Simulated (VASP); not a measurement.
A run of VASP 6.6.1 is set up as follows.

POSCAR

```
HgTe
1.0
    2.9925200000     -3.4669300000      0.0000000000
    2.9925200000      3.4669300000      0.0000000000
    0.0000000000      0.0000000000     10.7981600000
Hg Te
2 2
Direct
    0.3430500000      0.6569500000      0.4027186113
    0.6569500000      0.3430500000      0.1342395371
    0.7848100000      0.2151900000      0.4027186113
    0.2151900000      0.7848100000      0.1342395371
```

File INCAR.step1:

```
SYSTEM = HgTe
  PREC = Accurate
  ENCUT = 440
  ISMEAR = 1
  SIGMA = 0.05
  LREAL = .False.
  LASPH = .True.
  NELM = 120
  NBANDS = 26
  GGA = PE
  ALGO = Normal
  EDIFF = 1E-5
  LWAVE = .True.
  LCHARG = .False.
  GGA_COMPAT = .False.
  NELMDL = -8
```

File INCAR.step2:

```
SYSTEM = HgTe
  PREC = Accurate
  ENCUT = 440
  EDIFF = 1E-6
  ISMEAR = 1
  SIGMA = 0.05
  LREAL = .False.
  LASPH = .True.
  NELM = 120
  ALGO = Normal
  ISIF = 2
  LWAVE = .False.
  LCHARG = .True.
  METAGGA = R2SCAN
  LMIXTAU = .True.
  LELF = .True.
  LVHAR = .True.
  NBANDS = 26
  ISTART = 1
  GGA_COMPAT = .False.
```

File KPOINTS:

```
regular mesh
0
Gamma
  3 3 3
  0 0 0
```

Potentials or basis: VASP PAW PBE potentials, release 64 (Hg, Te).

Launch:

```bash
$ cat potpaw_PBE.64/Hg/POTCAR potpaw_PBE.64/Te/POTCAR > POTCAR
$ cp INCAR.step1 INCAR
$ mpirun -np 1 vasp_std > vasp.out
$ cp INCAR.step2 INCAR
$ mpirun -np 1 vasp_std > vasp.out
```

(1) Predict the largest force.

(2) Predict the band gap on the k mesh.

Results:

(1) 0.508 eV/Å.

(2) zero (bands 18 and 19 overlap by 0.19 eV).

Caveat: the k points lie up to 0.46 Å⁻¹ apart; there is no dipole correction, which matters where the two faces differ; the PAW data sets were made with another functional, which shifts forces and pressure a little; spin-orbit coupling is left out, which moves the levels of the heavy elements.

Timing: the r2SCAN single point behind this (4 atoms in its input) took 3.2 min (wall time) on one MPI rank of Intel Xeon (Emerald Rapids). The host was shared, so the time is rough.
